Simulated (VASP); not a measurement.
Cr: single point with LDA

Cr:

```
CELL_PARAMETERS angstrom
2.17654 0.00000 0.00000
-1.08827 1.88494 0.00000
0.00000 0.00000 1.92774
ATOMIC_POSITIONS crystal
Cr 0.00000 0.00000 0.00000
```

This isn't the form of Cr at room conditions, which is bcc.

```json
{"Program": "VASP 6.6.1", "Task": "single point", "Functional": "LDA", "Potentials or basis": "VASP PAW LDA potentials, release 64 (Cr_sv)", "Cutoff": "700 eV", "k mesh": "20 × 20 × 19", "Occupations": "fermi-dirac, width 0.1 eV", "Spin": "collinear spin, ferromagnetic start", "Starting moments": "[2.0] μB"}
```

```
Pressure                                              : 191.4 GPa
Band gap on the k mesh                                : zero (filled and empty bands overlap)
Net moment                                            : 0.00 μB per cell
Valence electrons inside the program's atomic spheres : Cr 12.54
```

Stress tensor (GPa, compression positive):
```
190.90   0.00   0.00
  0.00 190.90   0.00
  0.00   0.00 192.26
```

Levels at points of the mesh, in eV from the Fermi level:
Spin up:
```tsv
k point	band 5	band 6	band 7	band 8	band 9	band 10
(0.00, 0.00, 0.00)	-8.42	-5.53	-1.32	-1.32	4.84	4.84
(0.50, 0.00, 0.00)	-6.69	-3.67	1.74	1.94	4.25	4.56
```
Spin down:
| k point | band 3 | band 4 | band 5 | band 6 | band 7 | band 8 | band 9 | band 10 | band 11 | band 12 |
| --- | --- | --- | --- | --- | --- | --- | --- | --- | --- | --- |
| (0.00, 0.00, 0.00) | -41.44 | -40.64 | -8.42 | -5.53 | -1.32 | -1.32 | 4.84 | 4.84 | 21.46 | 28.91 |
| (0.50, 0.00, 0.00) | -42.09 | -40.34 | -6.69 | -3.67 | 1.74 | 1.94 | 4.25 | 4.56 | 14.05 | 21.83 |

Wall time 110 s on 1 thread of Intel(R) Xeon(R) Platinum 8488C (Sapphire Rapids) (shared host), peak memory 0.23 GiB.

Caveat: atoms lie so close that the PAW spheres overlap strongly, which falsifies energies and pressures; the cell stands under pressure; the moments typed at the start vanished in this run.
